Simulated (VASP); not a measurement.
Wanted: the native input for a VASP 6.6.1 run.

```yaml
Task: single point
Functional: PBE
Potentials_or_basis: VASP PAW PBE potentials, release 64 (Sr_sv, Cl)
Cutoff: 400 eV
k_mesh: 6 × 6 × 6
Occupations: gaussian, width 0.02 eV
Spin: no spin polarisation
Dipole_correction: no
k_mesh_for_the_DOS: 9 × 9 × 9
Occupations_for_the_DOS: tetrahedron
Further_INCAR_settings: ALGO = Normal; EDIFF = 1e-06; NBANDS = 19
```

SrCl2:

```
Sr Cl
1.0
     0.00000    3.51921    3.51921
     3.51921    0.00000    3.51921
     3.51921    3.51921    0.00000
Sr Cl
1 2
Direct
  0.00000 0.00000 0.00000
  0.25000 0.25000 0.25000
  0.75000 0.75000 0.75000
```

One way to write it, as run:

POSCAR

```
SrCl2
1.0
    0.0000000000      3.5192138401      3.5192138401
    3.5192138401      0.0000000000      3.5192138401
    3.5192138401      3.5192138401      0.0000000000
Sr Cl
1 2
Direct
    0.0000000000      0.0000000000      0.0000000000
    0.2500000000      0.2500000000      0.2500000000
    0.7500000000      0.7500000000      0.7500000000
```

INCAR.step1

```
SYSTEM = SrCl2
PREC = Accurate
ENCUT = 400
EDIFF = 1E-6
ISMEAR = 0
SIGMA = 0.02
LREAL = .False.
LASPH = .True.
NELM = 120
ALGO = Normal
ISIF = 2
LWAVE = .False.
LCHARG = .True.
GGA = PE
NBANDS = 19
GGA_COMPAT = .False.
NEDOS = 2001
LORBIT = 11
```

KPOINTS.step1

```
Automatic mesh
0
Gamma
  6 6 6
  0 0 0
```

INCAR.step2

```
SYSTEM = SrCl2
PREC = Accurate
ENCUT = 400
EDIFF = 1E-6
ISMEAR = -5
SIGMA = 0.02
LREAL = .False.
LASPH = .True.
NELM = 120
ALGO = Normal
ISIF = 2
LWAVE = .False.
LCHARG = .False.
GGA = PE
LORBIT = 10
NBANDS = 19
NEDOS = 1001
ICHARG = 11
GGA_COMPAT = .False.
```

KPOINTS.step2

```
Automatic mesh
0
Gamma
  9 9 9
  0 0 0
```

Potentials or basis: VASP PAW PBE potentials, release 64 (Sr_sv, Cl).

Launch:

```sh
$ cat potpaw_PBE.64/Sr_sv/POTCAR potpaw_PBE.64/Cl/POTCAR > POTCAR
$ cp INCAR.step1 INCAR
$ cp KPOINTS.step1 KPOINTS
$ mpirun -np 1 vasp_std > vasp.out
$ cp INCAR.step2 INCAR
$ cp KPOINTS.step2 KPOINTS
$ mpirun -np 1 vasp_std > vasp.out
```

It gave:

```yaml
Valence_electrons_inside_the_program's_atomic_spheres: Sr 7.90; Cl 5.17
```

Run time: 20 s on 1 thread of Intel Xeon 8481C (shared host), peak memory 0.19 GiB.
